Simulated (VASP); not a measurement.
Input of a VASP 6.6.1 run:

The input INCAR:

```
SYSTEM = C
PREC = Accurate
ENCUT = 600
EDIFF = 1E-6
ISMEAR = 0
SIGMA = 0.05
LREAL = .FALSE.
LASPH = .TRUE.
NELM = 120
ALGO = Normal
ISIF = 2
LWAVE = .FALSE.
LCHARG = .FALSE.
GGA = CA
NBANDS = 16
GGA_COMPAT = .FALSE.
```

The input KPOINTS:

```
regular mesh
0
G
  9 9 3
  0 0 0
```

The input POSCAR:

```
C
1.0
    1.2280479700     -2.1270618200      0.0000000000
    1.2280479700      2.1270618200      0.0000000000
    0.0000000000      0.0000000000      7.1732677600
C
4
Direct
    0.0833794600      0.9166205400      0.7531376000
    0.5833794600      0.4166205400      0.2468624000
    0.9166205400      0.0833794600      0.2468624000
    0.4166205400      0.5833794600      0.7531376000
```

Potentials or basis: VASP PAW LDA potentials, release 64 (C).

The run is started by

```sh
$ cat potpaw_LDA.64/C/POTCAR > POTCAR
$ mpirun -np 1 vasp_std > vasp.out
```

**Question.** What does it give for the pressure?

**Answer.** -3.6 GPa.

**Question.** What does it give for the largest force?

**Answer.** 0.030 eV/Å.

Stress tensor (GPa, compression positive):
```
-4.37  0.00  0.00
 0.00 -4.68  0.00
 0.00  0.00 -1.81
```

Caveat: the cell stands under tension.

The LDA single point behind this (4 atoms in its input) needed 16 s (wall time) on one MPI rank of Intel Xeon Platinum 8488C (Sapphire Rapids). The host was shared with other jobs, which can slow a run.
